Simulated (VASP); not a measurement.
# RaSi2 (P6/mmm) in VASP: further runs

Runs on RaSi2. Level: PBEsol. Tasks: single point.

Everything below comes from runs of VASP 6.6.1. Logs are shortened: lines on timing, memory, paths and dates and some standing lists are left out, and cuts for length are marked.

## Step 1: The cell of the first run

It takes space group P6/mmm (No. 191, hexagonal). The conventional cell has a = 4.412 Å, b = 4.412 Å, c = 5.424 Å, α = 90.00°, β = 90.00°, γ = 120.00°. Within 4.9 Å of Ra (site symmetry 6/mmm) lie 12 Si at 3.72 Å and 6 Ra at 4.41 Å. Within 3.4 Å of Si (site symmetry -6m2) lie 3 Si at 2.55 Å.

## Step 2: Single point, PBEsol (30.47 Å³/atom)

The input, INCAR:

```
SYSTEM = RaSi2
  PREC = Accurate
  ENCUT = 500
  EDIFF = 1E-6
  ISMEAR = 0
  SIGMA = 0.05
  LREAL = .FALSE.
  LASPH = .TRUE.
  NELM = 120
  ALGO = Normal
  ISIF = 2
  LWAVE = .FALSE.
  LCHARG = .TRUE.
  GGA = PS
  LELF = .TRUE.
  LVHAR = .TRUE.
  NBANDS = 16
  GGA_COMPAT = .FALSE.
```

The input, KPOINTS:

```
Automatic mesh
0
G
  4 4 4
  0 0 0
```

The input, POSCAR:

```
RaSi2
1.0
    4.4115477812      0.0000000000      0.0000000000
   -2.2057738906      3.8205124485      0.0000000000
    0.0000000000      0.0000000000      5.4239188153
Ra Si
1 2
Direct
    0.0000000000      0.0000000000      0.0000000000
    0.3333333333      0.6666666667      0.5000000000
    0.6666666667      0.3333333333      0.5000000000
```

Potentials or basis: VASP PAW PBE potentials, release 64 (Ra_sv, Si).

Started as:

```
> cat potpaw_PBE.64/Ra_sv/POTCAR potpaw_PBE.64/Si/POTCAR > POTCAR
> mpirun -np 1 vasp_std > vasp.out
```

OUTCAR:

```text
SYSTEM = RaSi2
   PREC = Accurate
   ENCUT = 500
   EDIFF = 1E-6
   ISMEAR = 0
   LREAL = .FALSE.
   LASPH = .TRUE.
   NELM = 120
   ISIF = 2
   GGA = PS

 ion  position               nearest neighbor table
   1  0.000  0.000  0.000-
   2  0.333  0.667  0.500-   3 2.55   3 2.55   3 2.55
   3  0.667  0.333  0.500-   2 2.55   2 2.55   2 2.55

  LATTYP: Found a hexagonal cell.
 ALAT       =     4.4115477812
 C/A-ratio  =     1.2294820513

  Lattice vectors:

 A1 = (   4.4115477812,   0.0000000000,   0.0000000000)
 A2 = (  -2.2057738906,   3.8205124485,   0.0000000000)
 A3 = (   0.0000000000,   0.0000000000,   5.4239188153)

Analysis of symmetry for initial positions (statically):
=====================================================================
 Subroutine PRICEL returns:
 Original cell was already a primitive cell.

 Routine SETGRP: Setting up the symmetry group for a
 hexagonal supercell.

 Subroutine GETGRP returns: Found 24 space group operations
 (whereof 24 operations were pure point group operations)
 out of a pool of 24 trial point group operations.

The static configuration has the point symmetry D_6h.

Analysis of symmetry for dynamics (positions and initial velocities):
=====================================================================
 Subroutine PRICEL returns:
 Original cell was already a primitive cell.

 Routine SETGRP: Setting up the symmetry group for a
 hexagonal supercell.

 Subroutine GETGRP returns: Found 24 space group operations
 (whereof 24 operations were pure point group operations)
 out of a pool of 24 trial point group operations.

The dynamic configuration has the point symmetry D_6h.

 Subroutine INISYM returns: Found 24 space group operations
 (whereof 24 operations are pure point group operations),
 and found     1 'primitive' translations

----------------------------------------------------------------------------------------

                                     Primitive cell

  volume of cell :      91.4168

  direct lattice vectors                    reciprocal lattice vectors
     4.411547781  0.000000000  0.000000000     0.226677812  0.130872496  0.000000000
    -2.205773891  3.820512449  0.000000000     0.000000000  0.261744992  0.000000000
     0.000000000  0.000000000  5.423918815     0.000000000  0.000000000  0.184368541

[... 70 lines left out ...]
   ENCUT  =  500.0 eV  36.75 Ry    6.06 a.u.   8.04  8.04  9.89*2*pi/ulx,y,z
   NELM   =    120;   NELMIN=  2; NELMDL= -5     # of ELM steps
   EDIFF  = 0.1E-05   stopping-criterion for ELM
   LREAL  =      F    real-space projection
   EDIFFG = 0.1E-04   stopping-criterion for IOM
   NSW    =      0    number of steps for IOM
   IBRION =     -1    ionic relax: 0-MD 1-quasi-New 2-CG
   NFREE  =      0    steps in history (QN), initial steepest desc. (CG)
   ISIF   =      2    stress and relaxation
   ISYM   =      2    0-nonsym 1-usesym 2-fastsym
   POTIM  = 0.5000    time-step for ionic-motion
   TEBEG  =    0.0;   TEEND  =   0.0 temperature during run
   PSTRESS=    0.0 pullay stress
   NELECT =      18.0000    total number of electrons
   NUPDOWN=      -1.0000    fix difference up-down
   EMIN   =  10.00;   EMAX   =-10.00  energy-range for DOS
   EFERMI =   0.00;   METHOD = LEGACY
   ISMEAR =     0;   SIGMA  =   0.05  broadening in eV -4-tet -1-fermi 0-gaus
   EFERMI_NEDOS =   21; number of points for ismear=-14 and -15
   IALGO  =     38    algorithm
   IMIX   =      4    mixing-type and parameters
     AMIX     =   0.40;   BMIX     =  1.00
     AMIX_MAG =   1.60;   BMIX_MAG =  1.00
  volume/ion in A,a.u.               =      30.47       205.64
  Fermi-wavevector in a.u.,A,eV,Ry     =   0.952410  1.799793 12.341626  0.907084
  Thomas-Fermi vector in A             =   2.080970
   LORBIT       =      0    0 simple, 1 ext, 2 COOP (PROOUT), +10 PAW based schemes
   GGA     = PS    functional components
   LHFCALC =     F    Hartree Fock is set to
   AEXX    =    0.0000 exact exchange contribution
   IVDW    =     0    specifies the selected vdW correction
   LEPSILON=     F    determine dielectric tensor
   LRPA    =     F    only Hartree local field effects (RPA)
 non-spin polarized calculation
 Gauss-broadening in eV      SIGMA  =   0.05
  energy-cutoff  :      500.00
  volume of cell :       91.42
 maximum number of plane-waves:      2352
   NGX = 17   NGY = 17   NGZ = 19

 number of electron      18.0000001 magnetization

 Free energy of the ion-electron system (eV)
  ---------------------------------------------------
  ext. energy  EPLUGINS =         0.00000000
  ---------------------------------------------------
  free energy    TOTEN  =       -13.74734159 eV

  energy without entropy =      -13.74530803  energy(sigma->0) =      -13.74632481

 E-fermi :   4.4944     XC(G=0):  -9.2072

 val. band max:        4.4454744255   @ k =   0.2500   0.0000   0.2500
 cond. band min:       4.6904354909   @ k =   0.2500   0.0000   0.5000
 fundamental gap:      0.2449610654
 Fermi energy:         4.4943760800

 k-point     1 :       0.0000    0.0000    0.0000
  band No.  band energies     occupation
      1     -25.2336      2.00000
      2      -7.0843      2.00000
      3      -6.7227      2.00000
      4      -6.7227      2.00000
      5      -5.3412      2.00000
      6       2.7951      2.00000
[... 205 lines left out ...]
      3      -7.0839      2.00000
      4      -7.0291      2.00000
      5      -3.6716      2.00000
      6      -1.9783      2.00000
[... 8 lines left out ...]
     15       9.3542      0.00000
     16       9.5930      0.00000

------------------------ aborting loop because EDIFF is reached ----------------------------------------

  FORCE on cell =-STRESS in cart. coord.  units (eV):
  Direction    XX          YY          ZZ          XY          YZ          ZX
  --------------------------------------------------------------------------------------
  -------------------------------------------------------------------------------------
  Total       -3.5507235     -3.5507235     -3.5037133      0.0000000     -0.0000000      0.0000000
  in kB      -62.2302646    -62.2302646    -61.4063603      0.0000000     -0.0000000      0.0000000
  external PRESSURE =     -61.9556298 kB  Pullay stress =       0.0000000 kB

 VOLUME and BASIS-vectors are now :
 -----------------------------------------------------------------------------
  energy-cutoff  :      500.00
  volume of cell :       91.42
      direct lattice vectors                 reciprocal lattice vectors
     4.411547781  0.000000000  0.000000000     0.226677812  0.130872496  0.000000000
    -2.205773891  3.820512449  0.000000000     0.000000000  0.261744992  0.000000000
     0.000000000  0.000000000  5.423918815     0.000000000  0.000000000  0.184368541

 POSITION                                       TOTAL-FORCE (eV/Angst)
 -----------------------------------------------------------------------------------
      0.00000      0.00000      0.00000         0.000000      0.000000     -0.000000
     -0.00000      2.54701      2.71196         0.000000     -0.000000      0.000000
      2.20577      1.27350      2.71196        -0.000000     -0.000000     -0.000000
 -----------------------------------------------------------------------------------
    total drift:                                0.000000     -0.000000      0.000000

  FREE ENERGIE OF THE ION-ELECTRON SYSTEM (eV)
  ---------------------------------------------------
  free  energy   TOTEN  =       -13.7473415880 eV

  energy  without entropy=      -13.7453080307  energy(sigma->0) =      -13.74632481
```

Wall time 12 s (1 thread of Intel Xeon Platinum 8559C (Emerald Rapids), shared host); peak memory 0.2 GiB.

Results:

```yaml
Free_energy: -13.7473 eV
Pressure: -6.2 GPa
Band_gap_on_the_k_mesh: zero (bands 9 and 10 overlap by 0.68 eV)
```

Stress tensor (GPa, compression positive):
```
-6.22  0.00  0.00
 0.00 -6.22  0.00
 0.00  0.00 -6.14
```

Caveat: the k points lie up to 0.41 Å⁻¹ apart, too coarse for converged energies and pressures of a metal; the PAW data sets were made with another functional, which shifts forces and pressure a little; spin-orbit coupling is left out, which moves the levels of the heavy elements.

## Step 3: Single point, PBEsol (32.08 Å³/atom)

This run uses another cell than the first one, of 32.08 Å³/atom.

The input, INCAR:

```
SYSTEM = RaSi2
  ALGO = Normal
  EDIFF = 1E-6
  ENCUT = 500
  GGA = PS
  GGA_COMPAT = .False.
  ISIF = 2
  ISMEAR = 0
  LASPH = .True.
  LCHARG = .False.
  LREAL = .False.
  LWAVE = .False.
  NBANDS = 16
  NELM = 120
  PREC = Accurate
  SIGMA = 0.05
```

The input, KPOINTS:

```
k-points
0
Gamma
  4 4 4
  0 0 0
```

The input, POSCAR:

```
RaSi2
1.0
    4.4996308059      0.0000000000      0.0000000000
   -2.2498154029      3.8967945855      0.0000000000
    0.0000000000      0.0000000000      5.4880465582
Ra Si
1 2
Direct
    0.0000000000      0.0000000000      0.0000000000
    0.3333333333      0.6666666667      0.5000000000
    0.6666666667      0.3333333333      0.5000000000
```

Potentials or basis: VASP PAW PBE potentials, release 64 (Ra_sv, Si).

Started as:

```
> cat potpaw_PBE.64/Ra_sv/POTCAR potpaw_PBE.64/Si/POTCAR > POTCAR
> mpirun -np 1 vasp_std > vasp.out
```

It took 14 s on 1 thread of Intel Xeon Platinum 8559C (Emerald Rapids), shared host; peak memory 0.23 GiB.

Results (log left out):

| Quantity | Value |
| --- | --- |
| Free energy | -13.5450 eV |
| Pressure | -7.2 GPa |
| Band gap on the k mesh | zero (bands 9 and 10 overlap by 0.55 eV) |

Stress tensor (GPa, compression positive):
```
-7.31  0.00  0.00
 0.00 -7.31  0.00
 0.00  0.00 -6.90
```

Levels at points of the mesh, in eV from the Fermi level:
```
           k point  band 5  band 6  band 7  band 8  band 9  band 10  band 11  band 12  band 13  band 14
(0.00, 0.00, 0.00)   -9.57   -1.81   -1.61   -1.61   -1.60    -0.43     2.01     2.01     3.71     3.85
(0.50, 0.00, 0.00)   -7.72   -6.67   -2.34   -1.72   -0.77     0.58     1.51     3.14     3.72     5.54
(0.00, 0.00, 0.50)   -8.74   -3.56   -1.68   -1.47   -1.47     1.23     1.23     2.13     2.64     2.64
(0.50, 0.00, 0.50)   -8.07   -6.27   -2.62   -1.29   -0.82     0.19     3.31     3.84     5.16     5.42
```

Caveat: the k points lie up to 0.40 Å⁻¹ apart, too coarse for converged energies and pressures of a metal; the PAW data sets were made with another functional, which shifts forces and pressure a little; spin-orbit coupling is left out, which moves the levels of the heavy elements.

## Step 4: Single point, PBEsol (33.76 Å³/atom)

This run uses another cell than the first one, of 33.76 Å³/atom.

The input, INCAR:

```
PREC = Accurate
ENCUT = 500
EDIFF = 1E-6
ISMEAR = 0
SIGMA = 0.05
LREAL = F
LASPH = T
NELM = 120
ALGO = Normal
ISIF = 2
LWAVE = F
LCHARG = F
GGA = PS
NBANDS = 16
GGA_COMPAT = F
```

The input, KPOINTS:

```
regular mesh
0
Gamma
  4 4 4
```

The input, POSCAR:

```
RaSi2
1.0
    4.6081675661      0.0000000000      0.0000000000
   -2.3040837830      3.9907901771      0.0000000000
    0.0000000000      0.0000000000      5.5079681323
Ra Si
1 2
Direct
    0.0000000000      0.0000000000      0.0000000000
    0.3333333333      0.6666666667      0.5000000000
    0.6666666667      0.3333333333      0.5000000000
```

Started as:

```
> cat potpaw_PBE.64/Ra_sv/POTCAR potpaw_PBE.64/Si/POTCAR > POTCAR
> mpirun -np 1 vasp_std > vasp.out
```

Run time: 13 s. Hardware: 1 thread of Intel Xeon Platinum 8559C (Emerald Rapids), shared host; peak memory 0.22 GiB.

The run converged. Its results:

```
Free energy            : -13.3057 eV
Pressure               : -7.5 GPa
Band gap on the k mesh : zero (bands 9 and 10 overlap by 0.40 eV)
```

Stress tensor (GPa, compression positive):
```
-7.72  0.00  0.00
 0.00 -7.72  0.00
 0.00  0.00 -7.17
```

Levels at points of the mesh, in eV from the Fermi level:
```csv
k point,band 7,band 8,band 9,band 10,band 11,band 12
"(0.00, 0.00, 0.00)",-1.53,-1.53,-1.51,-0.34,1.98,1.98
"(0.50, 0.00, 0.00)",-2.21,-1.57,-0.77,0.59,1.50,3.11
"(0.00, 0.00, 0.50)",-2.06,-1.39,-1.39,1.20,1.20,2.27
"(0.50, 0.00, 0.50)",-2.48,-1.24,-0.84,0.14,3.37,3.89
```

Caveat: the k points lie up to 0.39 Å⁻¹ apart; the PAW data sets were made with another functional, which shifts forces and pressure a little; spin-orbit coupling is left out, which moves the levels of the heavy elements.

## Step 5: Single point, PBEsol

This run uses another cell than the first one, of 35.54 Å³/atom.

INCAR is that of step 4.

The input, KPOINTS:

```
Automatic mesh
0
Gamma
  4 4 4
```

The input, POSCAR:

```
RaSi2
1.0
    4.8446651978      0.0000000000      0.0000000000
   -2.4223325989      4.1956031341      0.0000000000
    0.0000000000      0.0000000000      5.2456196852
Ra Si
1 2
Direct
    0.0000000000      0.0000000000      0.0000000000
    0.3333333333      0.6666666667      0.5000000000
    0.6666666667      0.3333333333      0.5000000000
```

Started as:

```
> cat potpaw_PBE.64/Ra_sv/POTCAR potpaw_PBE.64/Si/POTCAR > POTCAR
> mpirun -np 1 vasp_std > vasp.out
```

Run time: 13 s. Hardware: 1 thread of Intel Xeon Platinum 8559C (Emerald Rapids), shared host; peak memory 0.23 GiB.

Results (log left out):

- Free energy: -12.9731 eV
- Pressure: -7.7 GPa
- Band gap on the k mesh: zero (bands 9 and 10 overlap by 0.68 eV)

Stress tensor (GPa, compression positive):
```
-8.96  0.00  0.00
 0.00 -8.96  0.00
 0.00  0.00 -5.12
```

Levels at points of the mesh, in eV from the Fermi level:
```csv
k point,band 7,band 8,band 9,band 10,band 11,band 12
"(0.00, 0.00, 0.00)",-1.43,-1.43,-1.03,0.29,1.90,1.90
"(0.50, 0.00, 0.00)",-1.92,-1.08,-0.87,0.82,2.06,3.27
"(0.00, 0.00, 0.50)",-2.72,-1.22,-1.22,0.97,0.97,2.11
"(0.50, 0.00, 0.50)",-2.25,-1.06,-0.70,0.14,3.99,4.49
```

Caveat: the k points lie up to 0.37 Å⁻¹ apart, too coarse for converged energies and pressures of a metal; the PAW data sets were made with another functional, which shifts forces and pressure a little; spin-orbit coupling is left out, which moves the levels of the heavy elements.

(Continued in part 2 of 2.)

The gap in the log of VASP goes by the Fermi energy; the results here count the filled bands.